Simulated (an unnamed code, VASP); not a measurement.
LuH3: VASP beside the unnamed code

File INCAR:

```
  ALGO = Normal
  EDIFF = 1E-6
  ENCUT = 520
  GGA = PS
  ISIF = 2
  ISMEAR = -1
  LASPH = True
  LCHARG = False
  LREAL = False
  LWAVE = False
  NBANDS = 22
  NELM = 100
  PREC = Accurate
  SIGMA = 0.15
```

KPOINTS

```
k-points
0
Gamma
  11 11 11
```

The input POSCAR:

```
LuH3
1.0
   -1.6740810000      1.6740810000      2.7822020000
    1.6740810000     -1.6740810000      2.7822020000
    1.6740810000      1.6740810000     -2.7822020000
Lu H
1 3
Direct
    0.0000000000      0.0000000000      0.0000000000
    0.7500000000      0.2425332167      0.4925332167
    0.2500000000      0.7500000000      0.5000000000
    0.5000000000      0.5000000000      0.0000000000
```

Input for the unnamed code:

```yaml
crystal:
  lattice:
    - [-1.674081, 1.674081, 2.782202]
    - [1.674081, -1.674081, 2.782202]
    - [1.674081, 1.674081, -2.782202]
  atoms:
    - { symbol: Lu, position: [0.0, 0.0, 0.0] }
    - { symbol: H, position: [0.7499999999999999, 0.24253321673204586, 0.49253321673204575] }
    - { symbol: H, position: [0.25, 0.75, 0.5] }
    - { symbol: H, position: [0.5, 0.5, 0.0] }
basis:
  ecutwfc: 557.833418042754
kpoints:
  mp_grid:
    grid: [11, 11, 11]
hamiltonian:
  xc: pbesol
  pseudopotentials:
    kind: paw
scf:
  occupations:
    method: fermi_dirac
    width: 0.15
output:
  forces: true
```

Alike in both runs: task single point; functional PBEsol; k mesh 11 × 11 × 11; occupations fermi-dirac, width 0.15 eV; no spin polarisation.

|  | VASP | unnamed code |
| --- | --- | --- |
| version | VASP 6.6.1 | unnamed code |
| potentials or method | VASP PAW PBE potentials, release 64 (Lu, H), cutoff 520 eV | plane waves, PAW |
| valence electrons in the cell | 28 | 28 |

```tsv
	VASP	unnamed code	unnamed code less VASP
rms of the force components (eV/Å)	0.034	0.034	-0.0003
```

VASP's potentials were made for PBE, not for PBEsol. Atom by atom the forces differ by 0.000 eV/Å (rms over components). The functional is the same, so the differences come from potentials, cutoffs and numerics.

Neither program's run includes spin-orbit coupling.

Time and hardware:

- unnamed code: 32 s of wall time on 1 thread of an Intel Xeon at 2.3 GHz.

Each run was timed once on a shared host, so it is rough. A time includes anything else that the run computed. The unnamed code was a development build.
